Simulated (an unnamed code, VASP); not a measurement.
# One calculation of AlN, two programs

Contents of INCAR:

```
SYSTEM = AlN
PREC = Accurate ; ENCUT = 520
EDIFF = 1E-6 ; ISMEAR = 0
SIGMA = 0.01 ; LREAL = .False.
LASPH = .True. ; NELM = 60
ALGO = Normal ; ISIF = 2
LWAVE = .False. ; LCHARG = .False.
GGA = CA ; NBANDS = 16
```

The input KPOINTS:

```
Automatic mesh
0
Gamma
  9 9 6
  0 0 0
```

Contents of POSCAR:

```
AlN
1.0
    3.1135756528      0.0000000000      0.0000000000
   -1.5567878264      2.6964356119      0.0000000000
    0.0000000000      0.0000000000      4.9831268775
Al N
2 2
Direct
    0.3333333333      0.6666666667     -0.0177043213
    0.6666666667      0.3333333333      0.4822956787
    0.3333333333      0.6666666667      0.3997043213
    0.6666666667      0.3333333333      0.8997043213
```

Input for the unnamed code:

```yaml
crystal:
  lattice:
    - [3.1135756528, 0.0, 0.0]
    - [-1.5567878264, 2.6964356119, 0.0]
    - [0.0, 0.0, 4.9831268775]
  atoms:
    - { symbol: Al, position: [0.3333333333, 0.6666666667, -0.0177043213] }
    - { symbol: Al, position: [0.6666666667, 0.3333333333, 0.4822956787] }
    - { symbol: "N", position: [0.3333333333, 0.6666666667, 0.3997043213] }
    - { symbol: "N", position: [0.6666666667, 0.3333333333, 0.8997043213] }
basis:
  ecutwfc: 420
  xc_grid: 2
kpoints:
  mp_grid: { grid: [9, 9, 6] }
hamiltonian:
  xc: lda
  pseudopotentials: { kind: paw, paw: { folder: soft_1 } }
scf:
  occupations: { method: fixed }
output:
  forces: true
  stress: true
  eigenvalues: true
  polarization: {}
```

Change from the starting cell: polar distortion scaled by 0.70.

Alike in both runs: task single point; functional LDA; k mesh 9 × 9 × 6; no spin polarisation.

|  | VASP | unnamed code |
| --- | --- | --- |
| version | VASP 6.6.1 | unnamed code |
| potentials or method | VASP PAW LDA potentials, release 64 (Al, N), cutoff 520 eV | scalar-relativistic, plane waves, PAW |
| occupations | gaussian, width 0.01 eV | fixed |
| valence electrons in the cell | 16 | 16 |

```tsv
	VASP	unnamed code	unnamed code less VASP
gap on the k mesh at the Fermi level (eV)	3.64	3.63	-0.010
least direct gap on the mesh (eV)	3.64	3.63	-0.010
pressure (GPa)	-2.3	-3.0	-0.60
traceless stress, the component that is largest in VASP (GPa)	-10.77	-10.33	+0.444
rms of the force components (eV/Å)	0.733	0.720	-0.0131
```

LDA's correlation is that of Perdew and Zunger in VASP and of Perdew and Wang (1992) in the unnamed code. Atom by atom the forces differ by 0.013 eV/Å (rms over components).

How long it took:

|  | unnamed code | VASP |
| --- | --- | --- |
| wall time | 1.3 s | not given |
| run on | 4 threads | 1 core |
| processor | Intel Xeon Platinum 8488C (Sapphire Rapids) | Intel Xeon Platinum 8488C (Sapphire Rapids) |
| launch command | `dft run input.yaml --threads 4 --pin off --max-ram 10240MiB --backend cpu --events-out ev --progress --plain --runs-dir out` | `mpirun -np 1 vasp_std > vasp.out` |

Each run was timed once on a host shared with other jobs, which can slow it. A time includes anything else that the run computed. The unnamed code was a development build. These times show the scale of the cost.
